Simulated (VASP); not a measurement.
**BN: single point with PBE**

BN:

```
B N
1.0
     2.30181    0.00000    0.00000
    -1.15090    1.99342    0.00000
     0.00000    0.00000    9.93849
B N
2 2
Direct
  0.33333 0.66667 0.25000
  0.66667 0.33333 0.75000
  0.33333 0.66667 0.75000
  0.66667 0.33333 0.25000
```

This cell differs from its parent crystal: ratio of the length along z to the lengths across it x 1.3, volume and fractional coordinates fixed.

- Program: VASP 6.6.1
- Task: single point
- Functional: PBE
- Potentials or basis: VASP PAW PBE potentials, release 64 (B, N)
- Cutoff: 600 eV
- k mesh: 12 × 12 × 4
- Occupations: gaussian, width 0.05 eV
- Spin: no spin polarisation

```json
{"Pressure": "60.3 GPa", "Band gap on the k mesh": "3.73 eV (least direct gap 4.70 eV)"}
```

Stress tensor (GPa, compression positive):
```
90.62  0.00  0.00
 0.00 90.62  0.00
 0.00  0.00 -0.26
```

Levels at points of the mesh, in eV from the valence-band top:
```tsv
k point	band 4	band 5	band 6	band 7	band 8	band 9	band 10	band 11	band 12	band 13
(0.00, 0.00, 0.00)	-6.64	-0.96	-0.96	-0.96	-0.96	3.73	5.90	8.09	12.26	13.83
(0.50, 0.00, 0.00)	-9.93	-4.52	-4.52	-1.21	-1.17	5.18	5.32	11.77	12.64	12.92
(0.00, 0.00, 0.50)	-6.71	-0.96	-0.96	-0.96	-0.96	4.51	4.51	10.28	10.28	13.83
(0.50, 0.00, 0.50)	-9.93	-4.52	-4.52	-1.19	-1.19	5.25	5.25	12.18	12.18	13.56
```

It took 38 s on 1 thread of Intel Xeon 8481C (shared host), peak memory 0.18 GiB.

Caveat: the stress differs along the axes, from -0 to 91 GPa; this functional lacks dispersion, which binds layers or chains, so the pressure and a relaxed spacing across them are unreliable. A k mesh can miss the band edges.
